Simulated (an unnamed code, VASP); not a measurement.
## One calculation of Sn2TeO2, two programs

```xyz
5
Lattice="4.4669 0.0000 0.0000 -2.2335 3.8685 0.0000 0.0000 0.0000 7.4872" Properties=species:S:1:pos:R:3 pbc="T T T"
Sn    0.0000    2.5790    1.9467
Sn    2.2335    1.2895    5.5405
Te    0.0000    0.0000    0.0000
O     0.0000    2.5790    4.6421
O     2.2335    1.2895    2.8451
```

Change from the starting cell: species swapped into the EuMn2Sb2 type (P-3m1, No. 164).

Alike in both runs: task relaxation of cell and atoms; functional PBE; k mesh 6 × 6 × 2; occupations gaussian, width 0.1 eV; no spin polarisation.

|  | VASP | unnamed code |
| --- | --- | --- |
| version | VASP 6.6.1 | unnamed code |
| potentials or method | VASP PAW PBE potentials, release 64 (Sn_d, Te, O), cutoff 600 eV | scalar-relativistic, plane waves, PAW |
| valence electrons in the cell | 46 | 56 |

|  | VASP | unnamed code | unnamed code less VASP |
| --- | --- | --- | --- |
| gap on the k mesh at the Fermi level, each at its own relaxed structure (eV) | none | none | - |
| relaxed volume (Å³/atom) | 19.50 | 19.56 | +0.053 |
| relaxed cell length with the largest relative difference (Å) | 6.618 | 6.774 | +0.1558 |

A gap of «none» marks a metal or a gap that the smearing closes. VASP's potentials hold 46 valence electrons a cell and the unnamed code's 56, so a difference there can come from the potentials and not from the codes.

The k mesh is coarse, so the values compare programs but aren't converged. Spin-orbit coupling is off throughout. Noted on VASP's run: the volume moved by over 15 %.

How long it took:

- unnamed code: 15 s of wall time on 1 thread of an Intel Xeon 6975P-C (Granite Rapids), started by `dft run input.yaml --threads 1 --pin off --max-ram 2560MiB --backend cpu --events-out ev --progress --plain --runs-dir out`.

Each run was timed once on a host shared with other jobs, which can slow it. The unnamed code's time covers its whole relaxation, of 7 steps. The unnamed code was a development build.
